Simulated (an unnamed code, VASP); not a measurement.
TaW30 in VASP and in the unnamed code

```xyz
31
Lattice="0.0000 6.3684 6.3684 6.3684 0.0000 6.3684 6.3684 6.3684 0.0000" Properties=species:S:1:pos:R:3 pbc="T T T"
W    -0.0220   -0.0207   -0.0218
W     1.5935    1.5946    1.5935
W     3.2130    3.2141    3.2130
W     3.2002    3.2013   -0.0165
W     4.7728    4.7738    1.6050
W     6.3383    6.3394    3.2055
W     7.9647    7.9663    4.7677
W     3.2001   -0.0153    3.2001
W     4.7726    1.6062    4.7726
W     6.3383    3.2068    6.3384
W     7.9648    4.7687    7.9649
W     6.3389    3.2132    3.2121
W     7.9523    4.7622    4.7610
W     9.5649    6.3500    6.3488
W    11.1429    7.9604    7.9590
W    -0.0165    3.2012    3.2002
W     1.6050    4.7738    4.7728
W     3.2054    6.3395    6.3385
W     4.7677    7.9662    7.9648
W     3.2122    6.3401    3.2122
W     4.7609    7.9534    4.7610
W     6.3489    9.5661    6.3488
W     7.9590   11.1439    7.9591
W     3.2122    3.2133    6.3388
W     4.7610    4.7623    7.9523
W     6.3490    6.3500    9.5650
W     7.9589    7.9603   11.1431
W     7.9662    7.9673    7.9662
W     9.5647    9.5659    9.5648
W    11.1415   11.1426   11.1415
Ta    6.3171    6.3184    6.3171
```

Alike in both runs: functional PBE; k mesh 1 × 1 × 1; occupations methfessel-paxton of order 1, width 0.1 eV; no spin polarisation.

The unnamed code relaxed the structure, and its values are those at the end. VASP's run is a single point on that final structure, the one shown.

```csv
,VASP,unnamed code
version,VASP 6.6.1,unnamed code
potentials or method,"VASP PAW PBE potentials, release 64 (W_sv, Ta_pv), cutoff 400 eV",plane-wave PAW DFT
valence electrons in the cell,431,433
```

VASP gave:

```
rms of the force components (eV/Å) : 0.007
```

Problem. Which values does the unnamed code return?

Solution. rms of the force components (eV/Å): 0.006.

VASP's potentials hold 431 valence electrons a cell and the unnamed code's 433, so a difference there can come from the potentials and not from the codes.

Spin-orbit coupling is off throughout.

Cost of the runs:

- unnamed code: 4 s of wall time on 8 threads of an Intel Xeon 6975P-C (Granite Rapids), started by `dft run input.yaml --threads 8 --pin off --max-ram 18841MiB --backend cpu --events-out ev --progress --plain --runs-dir out`.

Each time is that of a single run on a host shared with other jobs, which can slow it. The unnamed code's time covers its whole relaxation, of 6 steps. The unnamed code was a development build. These times show the scale of the cost.
